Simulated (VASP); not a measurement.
# MgS (R-3m) in VASP: notebook, part 2 of 2

VASP 6.6.1. Earlier steps stand in the parts before.

## 4. Single point, PBEsol (strained cell)

File INCAR:

```
SYSTEM = MgS
  PREC = Accurate
  ENCUT = 600
  EDIFF = 1E-6
  ISMEAR = 0
  SIGMA = 0.02
  LREAL = .FALSE.
  LASPH = .TRUE.
  NELM = 120
  ALGO = Normal
  ISIF = 2
  LWAVE = .FALSE.
  LCHARG = .FALSE.
  GGA = PS
  NBANDS = 11
  GGA_COMPAT = .FALSE.
```

File KPOINTS:

```
regular mesh
0
G
  6 6 6
  0 0 0
```

File POSCAR:

```
MgS
1.0
   -0.0211232351      2.5758595588      2.5758595588
    2.5758595588     -0.0211232351      2.5758595588
    2.5758595588      2.5758595588     -0.0211232351
Mg S
1 1
Direct
    0.0000000000      0.0000000000      0.0000000000
    0.5000000000      0.5000000000      0.5000000000
```

Potentials or basis: VASP PAW PBE potentials, release 64 (Mg, S).

Started as:

```sh
$ cat potpaw_PBE.64/Mg/POTCAR potpaw_PBE.64/S/POTCAR > POTCAR
$ mpirun -np 1 vasp_std > vasp.out
```

OUTCAR:

```text
SYSTEM = MgS
   PREC = Accurate
   ENCUT = 600
   EDIFF = 1E-6
   ISMEAR = 0
   LREAL = .FALSE.
   LASPH = .TRUE.
   NELM = 120
   ISIF = 2
   GGA = PS

 ion  position               nearest neighbor table
   1  0.000  0.000  0.000-   2 2.59   2 2.59   2 2.59   2 2.59   2 2.59   2 2.59
   2  0.500  0.500  0.500-   1 2.59   1 2.59   1 2.59   1 2.59   1 2.59   1 2.59

  LATTYP: Found a trigonal (rhomboedric) cell.
 ALAT       =     3.6428767649
 COS(alpha) =     0.4917830037

  Lattice vectors:

 A1 = (  -0.0211232351,   2.5758595588,   2.5758595588)
 A2 = (   2.5758595588,  -0.0211232351,   2.5758595588)
 A3 = (   2.5758595588,   2.5758595588,  -0.0211232351)

Analysis of symmetry for initial positions (statically):
=====================================================================
 Subroutine PRICEL returns:
 Original cell was already a primitive cell.

 Routine SETGRP: Setting up the symmetry group for a
 trigonal (rhombohedral) supercell.

 Subroutine GETGRP returns: Found 12 space group operations
 (whereof 12 operations were pure point group operations)
 out of a pool of 12 trial point group operations.

The static configuration has the point symmetry D_3d.

Analysis of symmetry for dynamics (positions and initial velocities):
=====================================================================
 Subroutine PRICEL returns:
 Original cell was already a primitive cell.

 Routine SETGRP: Setting up the symmetry group for a
 trigonal (rhombohedral) supercell.

 Subroutine GETGRP returns: Found 12 space group operations
 (whereof 12 operations were pure point group operations)
 out of a pool of 12 trial point group operations.

The dynamic configuration has the point symmetry D_3d.

 Subroutine INISYM returns: Found 12 space group operations
 (whereof 12 operations are pure point group operations),
 and found     1 'primitive' translations

----------------------------------------------------------------------------------------

                                     Primitive cell

  volume of cell :      34.6024

  direct lattice vectors                    reciprocal lattice vectors
    -0.021123235  2.575859559  2.575859559    -0.191738446  0.193323790  0.193323790
     2.575859559 -0.021123235  2.575859559     0.193323790 -0.191738446  0.193323790
     2.575859559  2.575859559 -0.021123235     0.193323790  0.193323790 -0.191738446

  length of vectors
     3.642876765  3.642876765  3.642876765     0.333933836  0.333933836  0.333933836

  position of ions in fractional coordinates (direct lattice)
     0.000000000  0.000000000  0.000000000
     0.500000000  0.500000000  0.500000000

  ion indices of the primitive-cell ions
   primitive index   ion index
                 1           1
                 2           2

----------------------------------------------------------------------------------------

 KPOINTS: regular mesh

Automatic generation of k-mesh.
 Grid dimensions read from file:
 generate k-points for:    6    6    6

 Generating k-lattice:

  Cartesian coordinates                     Fractional coordinates (reciprocal lattice)
    -0.031956408  0.032220632  0.032220632     0.166666667  0.000000000  0.000000000
     0.032220632 -0.031956408  0.032220632     0.000000000  0.166666667  0.000000000
[... 40 lines left out ...]
   k-points           NKPTS =     32   k-points in BZ     NKDIM =     32   number of bands    NBANDS=     11
   number of dos      NEDOS =    301   number of ions     NIONS =      2
   total plane-waves  NPLWV =  27000
   dimension x,y,z NGX =    30 NGY =   30 NGZ =   30
   dimension x,y,z NGXF=    60 NGYF=   60 NGZF=   60
   ions per type =               1   1
   NGX,Y,Z   is equivalent  to a cutoff of  13.69, 13.69, 13.69 a.u.
   NGXF,Y,Z  is equivalent  to a cutoff of  27.38, 27.38, 27.38 a.u.
 SYSTEM =  MgS
   PREC   = accura    normal or accurate (medium, high low for compatibility)
   ISTART =      0    job   : 0-new  1-cont  2-samecut
   ICHARG =      2    charge: 1-file 2-atom 10-const
   ISPIN  =      1    spin polarized calculation?
   LNONCOLLINEAR =      F non collinear calculations
   LSORBIT =      F    spin-orbit coupling
   LASPH  =      T    aspherical Exc in radial PAW
   ENCUT  =  600.0 eV  44.10 Ry    6.64 a.u.   7.28  7.28  7.28*2*pi/ulx,y,z
   NELM   =    120;   NELMIN=  2; NELMDL= -5     # of ELM steps
   EDIFF  = 0.1E-05   stopping-criterion for ELM
   LREAL  =      F    real-space projection
   EDIFFG = 0.1E-04   stopping-criterion for IOM
   NSW    =      0    number of steps for IOM
   IBRION =     -1    ionic relax: 0-MD 1-quasi-New 2-CG
   NFREE  =      0    steps in history (QN), initial steepest desc. (CG)
   ISIF   =      2    stress and relaxation
   ISYM   =      2    0-nonsym 1-usesym 2-fastsym
   POTIM  = 0.5000    time-step for ionic-motion
   TEBEG  =    0.0;   TEEND  =   0.0 temperature during run
   PSTRESS=    0.0 pullay stress
   NELECT =       8.0000    total number of electrons
   NUPDOWN=      -1.0000    fix difference up-down
   EMIN   =  10.00;   EMAX   =-10.00  energy-range for DOS
   EFERMI =   0.00;   METHOD = LEGACY
   ISMEAR =     0;   SIGMA  =   0.02  broadening in eV -4-tet -1-fermi 0-gaus
   EFERMI_NEDOS =   21; number of points for ismear=-14 and -15
   IALGO  =     38    algorithm
   IMIX   =      4    mixing-type and parameters
     AMIX     =   0.40;   BMIX     =  1.00
     AMIX_MAG =   1.60;   BMIX_MAG =  1.00
  volume/ion in A,a.u.               =      17.30       116.75
  Fermi-wavevector in a.u.,A,eV,Ry     =   1.004777  1.898752 13.736115  1.009576
  Thomas-Fermi vector in A             =   2.137414
   LORBIT       =      0    0 simple, 1 ext, 2 COOP (PROOUT), +10 PAW based schemes
   GGA     = PS    functional components
   LHFCALC =     F    Hartree Fock is set to
   AEXX    =    0.0000 exact exchange contribution
   IVDW    =     0    specifies the selected vdW correction
   LEPSILON=     F    determine dielectric tensor
   LRPA    =     F    only Hartree local field effects (RPA)
 non-spin polarized calculation
 Gauss-broadening in eV      SIGMA  =   0.02
  energy-cutoff  :      600.00
  volume of cell :       34.60
 maximum number of plane-waves:      1175
 NGX is ok and might be reduce to    30

 number of electron       8.0000000 magnetization

 Free energy of the ion-electron system (eV)
  ---------------------------------------------------
  ext. energy  EPLUGINS =         0.00000000
  ---------------------------------------------------
  free energy    TOTEN  =        -9.07122394 eV

  energy without entropy =       -9.07122394  energy(sigma->0) =       -9.07122394

 E-fermi :   3.9920     XC(G=0):  -9.9093

 val. band max:        3.9126778621   @ k =   0.0000   0.0000   0.0000
 cond. band min:       6.5727071625   @ k =   0.5000   0.5000  -0.0000
 fundamental gap:      2.6600293004
 Fermi energy:         3.9920454544

 k-point     1 :       0.0000    0.0000    0.0000
  band No.  band energies     occupation
      1      -8.9483      2.00000
      2       3.8004      2.00000
      3       3.8004      2.00000
      4       3.9127      2.00000
      5       7.5651      0.00000
      6      11.6079      0.00000
      7      11.6079      0.00000
      8      11.8238      0.00000
      9      14.1675      0.00000
     10      14.1675      0.00000
     11      16.1672      0.00000
[... 309 lines left out ...]
 k-point    24 :      -0.3333    0.5000    0.1667
  band No.  band energies     occupation
      1      -7.1467      2.00000
      2      -0.0635      2.00000
      3       1.1439      2.00000
      4       1.5448      2.00000
      5       8.2436      0.00000
      6       9.9237      0.00000
      7      12.9892      0.00000
      8      13.6195      0.00000
      9      17.6974      0.00000
     10      18.9310      0.00000
     11      19.3612      0.00000

 [... further k-points ...]

------------------------ aborting loop because EDIFF is reached ----------------------------------------

  FORCE on cell =-STRESS in cart. coord.  units (eV):
  Direction    XX          YY          ZZ          XY          YZ          ZX
  --------------------------------------------------------------------------------------
  -------------------------------------------------------------------------------------
  Total        0.0569730      0.0569730      0.0569730      0.0951225      0.0951225      0.0951225
  in kB        2.6379929      2.6379929      2.6379929      4.4044128      4.4044128      4.4044128
  external PRESSURE =       2.6379929 kB  Pullay stress =       0.0000000 kB

 VOLUME and BASIS-vectors are now :
 -----------------------------------------------------------------------------
  energy-cutoff  :      600.00
  volume of cell :       34.60
      direct lattice vectors                 reciprocal lattice vectors
    -0.021123235  2.575859559  2.575859559    -0.191738446  0.193323790  0.193323790
     2.575859559 -0.021123235  2.575859559     0.193323790 -0.191738446  0.193323790
     2.575859559  2.575859559 -0.021123235     0.193323790  0.193323790 -0.191738446

 POSITION                                       TOTAL-FORCE (eV/Angst)
 -----------------------------------------------------------------------------------
      0.00000      0.00000      0.00000        -0.000000      0.000000      0.000000
      2.56530      2.56530      2.56530         0.000000     -0.000000     -0.000000
 -----------------------------------------------------------------------------------
    total drift:                               -0.000000     -0.000000      0.000000

  FREE ENERGIE OF THE ION-ELECTRON SYSTEM (eV)
  ---------------------------------------------------
  free  energy   TOTEN  =        -9.0712239434 eV

  energy  without entropy=       -9.0712239434  energy(sigma->0) =       -9.07122394
```

It took 14 s on 1 thread of Intel Xeon 8481C, shared host; peak memory 0.17 GiB.

Results:

| Property | Result |
| --- | --- |
| Free energy | -9.0712 eV |
| Pressure | 0.3 GPa |
| Band gap on the k mesh | 2.66 eV (least direct gap 3.65 eV) |

Stress tensor (GPa, compression positive):
```
0.26 0.44 0.44
0.44 0.26 0.44
0.44 0.44 0.26
```

Caveat: the cell differs from its parent crystal (strained cell); the PAW data sets were made with another functional, which shifts forces and pressure a little. A k mesh can miss the band edges.

## 5. Single point, PBEsol

File INCAR:

```
SYSTEM = MgS
  ALGO = Normal
  EDIFF = 1E-6
  ENCUT = 600
  GGA = PS
  GGA_COMPAT = .FALSE.
  ISIF = 2
  ISMEAR = 0
  LASPH = .TRUE.
  LCHARG = .FALSE.
  LREAL = .FALSE.
  LWAVE = .FALSE.
  NBANDS = 11
  NELM = 120
  PREC = Accurate
  SIGMA = 0.01
```

File KPOINTS:

```
k-points
0
G
  6 6 6
  0 0 0
```

POSCAR is that of step 4.

Started as:

```sh
$ cat potpaw_PBE.64/Mg/POTCAR potpaw_PBE.64/S/POTCAR > POTCAR
$ mpirun -np 1 vasp_std > vasp.out
```

It took 11 s on 1 thread of Intel Xeon 8481C, shared host; peak memory 0.17 GiB.

It converged, with:

```
Free energy            : -9.0712 eV
Pressure               : 0.3 GPa
Band gap on the k mesh : 2.66 eV (least direct gap 3.65 eV)
```

Stress tensor (GPa, compression positive):
```
0.26 0.44 0.44
0.44 0.26 0.44
0.44 0.44 0.26
```

Levels at points of the mesh, in eV from the valence-band top:
```tsv
k point	band 1	band 2	band 3	band 4	band 5	band 6	band 7	band 8
(0.00, 0.00, 0.00)	-12.86	-0.11	-0.11	0.00	3.65	7.70	7.70	7.91
(0.50, 0.00, 0.00)	-11.50	-5.08	-0.71	-0.64	4.38	6.75	6.86	10.19
(0.50, 0.50, 0.00)	-11.10	-4.43	-1.88	-1.77	2.66	4.11	11.96	12.79
(0.50, 0.50, 0.50)	-11.45	-5.03	-0.75	-0.75	4.26	6.67	6.67	10.15
```

Caveat: the PAW data sets were made with another functional, which shifts forces and pressure a little.

## 6. Relaxation of the atoms, PBEsol (strained cell)

File INCAR:

```
  ALGO = Normal
  EDIFF = 1E-7
  EDIFFG = -0.002
  ENCUT = 520
  GGA = PS
  GGA_COMPAT = F
  IBRION = 2
  ISIF = 2
  ISMEAR = 0
  LASPH = T
  LCHARG = F
  LREAL = F
  LWAVE = F
  NELM = 120
  NELMIN = 4
  NSW = 60
  PREC = Accurate
  SIGMA = 0.02
```

File KPOINTS:

```
k-points
0
Gamma
  6 6 6
```

POSCAR is that of step 5.

Potentials or basis: VASP PAW PBE potentials, release 64 (Mg, S).

Started as:

```sh
$ cat potpaw_PBE.64/Mg/POTCAR potpaw_PBE.64/S/POTCAR > POTCAR
$ mpirun -np 1 vasp_std > vasp.out
```

It took 8.6 s on 1 thread of Intel Xeon 8481C, shared host; peak memory 0.15 GiB.

The run converged. Its results:

```yaml
Free_energy: -9.0708 eV
Pressure_after_relaxing: 0.3 GPa
Band_gap_on_the_k_mesh: 2.66 eV (least direct gap 3.65 eV)
```

Stress tensor (GPa, compression positive):
```
0.26 0.44 0.44
0.44 0.26 0.44
0.44 0.44 0.26
```

Final structure:
```cif
data_structure
_symmetry_space_group_name_H-M 'P 1'
_symmetry_Int_Tables_number 1
_cell_length_a 3.6429
_cell_length_b 3.6429
_cell_length_c 3.6429
_cell_angle_alpha 60.542
_cell_angle_beta 60.542
_cell_angle_gamma 60.542
_cell_volume 34.60
loop_
_atom_site_label
_atom_site_type_symbol
_atom_site_fract_x
_atom_site_fract_y
_atom_site_fract_z
_atom_site_occupancy
Mg1 Mg 0.00000 0.00000 0.00000 1
S1 S 0.50000 0.50000 0.50000 1
```

Levels at points of the mesh, in eV from the valence-band top:
```
           k point  band 1  band 2  band 3  band 4  band 5  band 6  band 7  band 8
(0.00, 0.00, 0.00)  -12.86   -0.11   -0.11    0.00    3.65    7.70    7.70    7.91
(0.50, 0.00, 0.00)  -11.50   -5.08   -0.71   -0.64    4.38    6.75    6.86   10.19
(0.50, 0.50, 0.00)  -11.10   -4.43   -1.88   -1.77    2.66    4.12   11.96   12.79
(0.50, 0.50, 0.50)  -11.45   -5.03   -0.75   -0.75    4.26    6.67    6.67   10.15
```

Caveat: the cell differs from its parent crystal (strained cell); the PAW data sets were made with another functional, which shifts forces and pressure a little. A k mesh can miss the band edges.

## 7. Summary

| task | cell | cutoff (eV) | smearing | gap on the mesh (eV) | pressure (GPa) |
| --- | --- | --- | --- | --- | --- |
| single point | a = 3.643 Å, angles 60.6°, 2 atoms | 600 | gaussian 0.02 eV | 2.66 | 0.2 |
| single point | a = 3.643 Å, angles 60.5°, 2 atoms | 600 | gaussian 0.02 eV | 2.66 | 0.3 |
| single point | a = 3.643 Å, angles 60.5°, 2 atoms | 600 | gaussian 0.01 eV | 2.66 | 0.3 |
| relaxation of the atoms | atoms relaxed from a = 3.643 Å, angles 60.5°, 2 atoms | 520 | gaussian 0.02 eV | 2.66 | 0.3 |

Alike in all rows: level PBEsol; potentials or basis VASP PAW PBE potentials, release 64 (Mg, S); no spin polarisation; k mesh 6 × 6 × 6.

Caveats: the PAW data sets were made with another functional, which shifts forces and pressure a little.

Absolute energies hang on the potentials; compare differences alone.
